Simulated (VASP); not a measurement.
# CuSi16 (a cell with a defect) in VASP: notebook, part 2 of 2

VASP 6.6.1. Earlier steps stand in the parts before.

### Step 3. Single point, PBE

The input, INCAR:

```
PREC = Accurate
ENCUT = 520
EDIFF = 1E-6
ISMEAR = 0
SIGMA = 0.05
LREAL = False
LASPH = True
NELM = 120
ALGO = Normal
ISIF = 2
LWAVE = False
LCHARG = False
GGA = PE
NELECT = 74.0
NBANDS = 52
GGA_COMPAT = False
```

The input, KPOINTS:

```
regular mesh
0
Gamma
  2 2 2
```

The input, POSCAR:

```
CuSi16
1.0
    0.0000000000      5.4300000000      5.4300000000
    5.4300000000      0.0000000000      5.4300000000
    5.4300000000      5.4300000000      0.0000000000
Si Cu
16 1
Direct
    0.0060399632      0.0034985267     -0.0161000000
    0.1274160221      0.1275090239      0.1124250460
   -0.0120455801     -0.0134402394      0.4861290055
    0.0999112339      0.1163543278      0.6161047882
    0.0041932781      0.5001045120     -0.0003216390
    0.1353127072      0.6207788214      0.1204766114
    0.0060671271      0.4842174033      0.5031157459
    0.1273744936      0.6128024862      0.6271302947
    0.5016478821      0.0027589319     -0.0020935543
    0.6160848066      0.1339127993      0.1243476059
    0.4712918048      0.0085058011      0.5080588398
    0.6108216390      0.1258702578      0.6255028545
    0.5094278085      0.5051519337      0.0046744015
    0.6302082873      0.6302357274      0.1299132597
    0.5016039595      0.4983197974      0.5023999079
    0.6161320442      0.6247298343      0.6334979742
    0.8377240331      0.8493168508      0.3488774401
```

Potentials or basis: VASP PAW PBE potentials, release 64 (Si, Cu).

Started as:

```bash
$ cat potpaw_PBE.64/Si/POTCAR potpaw_PBE.64/Cu/POTCAR > POTCAR
$ mpirun -np 1 vasp_std > vasp.out
```

OUTCAR:

```text
PREC = Accurate
   ENCUT = 520
   EDIFF = 1E-6
   ISMEAR = 0
   LREAL = False
   LASPH = True
   NELM = 120
   ISIF = 2
   GGA = PE
   NELECT = 74.0

 ion  position               nearest neighbor table
   1  0.006  0.003  0.984-   4 2.32   2 2.34  17 2.35   6 2.40  10 2.45
   2  0.127  0.128  0.112-   5 2.34   1 2.34   9 2.35   3 2.35
   3  0.988  0.987  0.486-   4 2.33   2 2.35   8 2.35  12 2.37  17 2.66
   4  0.100  0.116  0.616-   1 2.32   7 2.32   3 2.33  11 2.34
   5  0.004  0.500  1.000-   6 2.34   8 2.34   2 2.34  14 2.35
   6  0.135  0.621  0.120-   5 2.34  13 2.35   7 2.40   1 2.40  17 2.54
   7  0.006  0.484  0.503-   4 2.32   8 2.34  17 2.35   6 2.40  16 2.45
   8  0.127  0.613  0.627-   5 2.34   7 2.34  15 2.35   3 2.35
   9  0.502  0.003  0.998-  10 2.33  14 2.34  12 2.34   2 2.35
  10  0.616  0.134  0.124-  13 2.33   9 2.33  11 2.41   1 2.45  17 2.47
  11  0.471  0.009  0.508-   4 2.34  12 2.35  17 2.35  10 2.41  16 2.41
  12  0.611  0.126  0.626-   9 2.34  15 2.34  11 2.35   3 2.37
  13  0.509  0.505  0.005-  14 2.33  16 2.33  10 2.33   6 2.35
  14  0.630  0.630  0.130-  13 2.33  15 2.34   9 2.34   5 2.35
  15  0.502  0.498  0.502-  16 2.33  14 2.34  12 2.34   8 2.35
  16  0.616  0.625  0.633-  13 2.33  15 2.33  11 2.41   7 2.45  17 2.47
  17  0.838  0.849  0.349-   1 2.35   7 2.35  11 2.35  10 2.47  16 2.47   6 2.54   3 2.66

  LATTYP: Found a face centered cubic cell.
 ALAT       =    10.8600000000

  Lattice vectors:

 A1 = (   0.0000000000,   5.4300000000,   5.4300000000)
 A2 = (   5.4300000000,   0.0000000000,   5.4300000000)
 A3 = (   5.4300000000,   5.4300000000,   0.0000000000)

Analysis of symmetry for initial positions (statically):
=====================================================================
 Subroutine PRICEL returns:
 Original cell was already a primitive cell.

 Routine SETGRP: Setting up the symmetry group for a
 face centered cubic supercell.

 Subroutine GETGRP returns: Found  1 space group operations
 (whereof  1 operations were pure point group operations)
 out of a pool of 48 trial point group operations.

The static configuration has the point symmetry C_1 .

Analysis of symmetry for dynamics (positions and initial velocities):
=====================================================================
 Subroutine PRICEL returns:
 Original cell was already a primitive cell.

 Routine SETGRP: Setting up the symmetry group for a
 face centered cubic supercell.

 Subroutine GETGRP returns: Found  1 space group operations
 (whereof  1 operations were pure point group operations)
 out of a pool of 48 trial point group operations.

The dynamic configuration has the point symmetry C_1 .

 Subroutine INISYM returns: Found  1 space group operations
 (whereof  1 operations are pure point group operations),
 and found     1 'primitive' translations

----------------------------------------------------------------------------------------

                                     Primitive cell

  volume of cell :     320.2060

  direct lattice vectors                    reciprocal lattice vectors
     0.000000000  5.430000000  5.430000000    -0.092081031  0.092081031  0.092081031
     5.430000000  0.000000000  5.430000000     0.092081031 -0.092081031  0.092081031
     5.430000000  5.430000000  0.000000000     0.092081031  0.092081031 -0.092081031
[... 77 lines left out ...]
  0.000000  0.500000  0.500000      1.000000
  0.500000  0.000000  0.500000      1.000000
   k-points           NKPTS =      8   k-points in BZ     NKDIM =      8   number of bands    NBANDS=     52
   number of dos      NEDOS =    301   number of ions     NIONS =     17
   total plane-waves  NPLWV = 216000
   dimension x,y,z NGX =    60 NGY =   60 NGZ =   60
   dimension x,y,z NGXF=   120 NGYF=  120 NGZF=  120
   ions per type =              16   1
   NGX,Y,Z   is equivalent  to a cutoff of  12.99, 12.99, 12.99 a.u.
   NGXF,Y,Z  is equivalent  to a cutoff of  25.98, 25.98, 25.98 a.u.
 SYSTEM =  unknown system
   PREC   = accura    normal or accurate (medium, high low for compatibility)
   ISTART =      0    job   : 0-new  1-cont  2-samecut
   ICHARG =      2    charge: 1-file 2-atom 10-const
   ISPIN  =      1    spin polarized calculation?
   LNONCOLLINEAR =      F non collinear calculations
   LSORBIT =      F    spin-orbit coupling
   LASPH  =      T    aspherical Exc in radial PAW
   ENCUT  =  520.0 eV  38.22 Ry    6.18 a.u.  14.28 14.28 14.28*2*pi/ulx,y,z
   NELM   =    120;   NELMIN=  2; NELMDL= -5     # of ELM steps
   EDIFF  = 0.1E-05   stopping-criterion for ELM
   LREAL  =      F    real-space projection
   EDIFFG = 0.1E-04   stopping-criterion for IOM
   NSW    =      0    number of steps for IOM
   IBRION =     -1    ionic relax: 0-MD 1-quasi-New 2-CG
   NFREE  =      0    steps in history (QN), initial steepest desc. (CG)
   ISIF   =      2    stress and relaxation
   ISYM   =      2    0-nonsym 1-usesym 2-fastsym
   POTIM  = 0.5000    time-step for ionic-motion
   TEBEG  =    0.0;   TEEND  =   0.0 temperature during run
   PSTRESS=    0.0 pullay stress
   NELECT =      74.0000    total number of electrons
   NUPDOWN=      -1.0000    fix difference up-down
   EMIN   =  10.00;   EMAX   =-10.00  energy-range for DOS
   EFERMI =   0.00;   METHOD = LEGACY
   ISMEAR =     0;   SIGMA  =   0.05  broadening in eV -4-tet -1-fermi 0-gaus
   EFERMI_NEDOS =   21; number of points for ismear=-14 and -15
   IALGO  =     38    algorithm
   IMIX   =      4    mixing-type and parameters
     AMIX     =   0.40;   BMIX     =  1.00
     AMIX_MAG =   1.60;   BMIX_MAG =  1.00
  volume/ion in A,a.u.               =      18.84       127.11
  Fermi-wavevector in a.u.,A,eV,Ry     =   1.004636  1.898488 13.732283  1.009294
  Thomas-Fermi vector in A             =   2.137265
   LORBIT       =      0    0 simple, 1 ext, 2 COOP (PROOUT), +10 PAW based schemes
   GGA     = PE    functional components
   LHFCALC =     F    Hartree Fock is set to
   AEXX    =    0.0000 exact exchange contribution
   IVDW    =     0    specifies the selected vdW correction
   LEPSILON=     F    determine dielectric tensor
   LRPA    =     F    only Hartree local field effects (RPA)
 non-spin polarized calculation
 Gauss-broadening in eV      SIGMA  =   0.05
  energy-cutoff  :      520.00
  volume of cell :      320.21
 maximum number of plane-waves:      8646
 NGX is ok and might be reduce to    60

 number of electron      74.0000002 magnetization

 Free energy of the ion-electron system (eV)
  ---------------------------------------------------
  ext. energy  EPLUGINS =         0.00000000
  ---------------------------------------------------
  free energy    TOTEN  =       -94.21596341 eV

  energy without entropy =      -94.21524511  energy(sigma->0) =      -94.21560426

 E-fermi :   6.4029     XC(G=0):  -9.6099

 val. band max:        6.3273534501   @ k =   0.0000   0.0000   0.0000
 cond. band min:       6.4784903784   @ k =   0.0000   0.0000   0.0000
 fundamental gap:      0.1511369282
 Fermi energy:         6.4029219221

 k-point     1 :       0.0000    0.0000    0.0000
  band No.  band energies     occupation
      1      -5.8941      2.00000
      2      -3.5302      2.00000
      3      -3.5142      2.00000
      4      -3.4869      2.00000
      5      -3.4660      2.00000
      6      -2.0082      2.00000
[... 405 lines left out ...]
     48      10.4710      0.00000
     49      10.4871      0.00000
 [bands above 49 left out]

------------------------ aborting loop because EDIFF is reached ----------------------------------------

  FORCE on cell =-STRESS in cart. coord.  units (eV):
  Direction    XX          YY          ZZ          XY          YZ          ZX
  --------------------------------------------------------------------------------------
  -------------------------------------------------------------------------------------
  Total       -2.0245321     -1.4312949     -1.4226842      0.1058304     -0.7520541      0.0801331
  in kB      -10.1299142     -7.1616025     -7.1185181      0.5295310     -3.7629651      0.4009527
  external PRESSURE =      -8.1366783 kB  Pullay stress =       0.0000000 kB

 VOLUME and BASIS-vectors are now :
 -----------------------------------------------------------------------------
  energy-cutoff  :      520.00
  volume of cell :      320.21
      direct lattice vectors                 reciprocal lattice vectors
     0.000000000  5.430000000  5.430000000    -0.092081031  0.092081031  0.092081031
     5.430000000  0.000000000  5.430000000     0.092081031 -0.092081031  0.092081031
     5.430000000  5.430000000  0.000000000     0.092081031  0.092081031 -0.092081031

 POSITION                                       TOTAL-FORCE (eV/Angst)
 -----------------------------------------------------------------------------------
      5.36157      5.37537      0.05179        -0.002427     -0.009090     -0.001898
      1.30284      1.30234      1.38424        -0.001978     -0.000475      0.001417
      7.99670      8.00427     10.72161         0.008922      0.005699      0.002764
      3.97725      3.88797      1.17432        -0.003965      0.006772      0.009679
      8.14382      5.45102      2.73834         0.003310      0.001676     -0.001075
      4.02502      1.38894      4.10558        -0.004842      0.000448      0.002868
[... 9 lines left out ...]
      6.83218      6.78549      6.73788        -0.004994      0.003784     -0.000049
      6.50619      6.44325      9.16063         0.002379      0.012437      0.008709
 -----------------------------------------------------------------------------------
    total drift:                               -0.000238      0.000149      0.000043

  FREE ENERGIE OF THE ION-ELECTRON SYSTEM (eV)
  ---------------------------------------------------
  free  energy   TOTEN  =       -94.2159634109 eV

  energy  without entropy=      -94.2152451139  energy(sigma->0) =      -94.21560426
```

Run time: 4.4 min. Hardware: 1 thread of Intel Xeon 8481C, shared host; peak memory 0.54 GiB.

What came out:

```yaml
Free_energy: -94.2160 eV
Largest_force: 0.018 eV/Å
```

Forces on the atoms (eV/Å):
```
Si  -0.002 -0.009 -0.002
Si  -0.002  0.000  0.001
Si   0.009  0.006  0.003
Si  -0.004  0.007  0.010
Si   0.003  0.002 -0.001
Si  -0.005  0.000  0.003
Si  -0.002 -0.001 -0.010
Si  -0.002  0.000  0.003
Si   0.005 -0.002 -0.004
Si  -0.004 -0.002  0.007
Si   0.009 -0.011 -0.012
Si  -0.004  0.002  0.005
Si   0.003 -0.005 -0.009
Si  -0.005  0.001  0.003
Si   0.004 -0.002 -0.004
Si  -0.005  0.004  0.000
Cu   0.002  0.012  0.009
```

Levels at points of the mesh, in eV from the Fermi level:
| k point | band 33 | band 34 | band 35 | band 36 | band 37 | band 38 | band 39 | band 40 | band 41 | band 42 |
| --- | --- | --- | --- | --- | --- | --- | --- | --- | --- | --- |
| (0.00, 0.00, 0.00) | -1.07 | -1.01 | -0.64 | -0.19 | -0.08 | 0.08 | 0.40 | 0.59 | 0.61 | 0.68 |
| (0.50, 0.00, 0.00) | -2.04 | -0.94 | -0.89 | -0.88 | -0.80 | 0.50 | 1.15 | 1.24 | 1.31 | 1.42 |
| (0.00, 0.50, 0.00) | -2.02 | -0.94 | -0.91 | -0.85 | -0.75 | 0.55 | 1.12 | 1.25 | 1.31 | 1.44 |
| (0.00, 0.00, 0.50) | -2.02 | -0.94 | -0.91 | -0.84 | -0.74 | 0.55 | 1.12 | 1.25 | 1.31 | 1.44 |
| (0.50, 0.50, 0.50) | -2.15 | -0.91 | -0.89 | -0.65 | -0.52 | 0.52 | 1.00 | 1.34 | 1.37 | 1.57 |
| (0.50, 0.50, 0.00) | -1.83 | -1.54 | -1.46 | -1.43 | -1.08 | 0.65 | 0.99 | 1.94 | 2.06 | 2.17 |
| (0.00, 0.50, 0.50) | -1.87 | -1.51 | -1.50 | -1.42 | -1.12 | 0.67 | 0.98 | 1.95 | 2.05 | 2.17 |
| (0.50, 0.00, 0.50) | -1.83 | -1.54 | -1.46 | -1.43 | -1.08 | 0.65 | 0.99 | 1.94 | 2.06 | 2.17 |

Caveat: the k points lie up to 0.50 Å⁻¹ apart; the cell carries a net charge on a neutralising background, which shifts energy and pressure; the cell is charged against a uniform background, so pressure and absolute levels hang on convention.
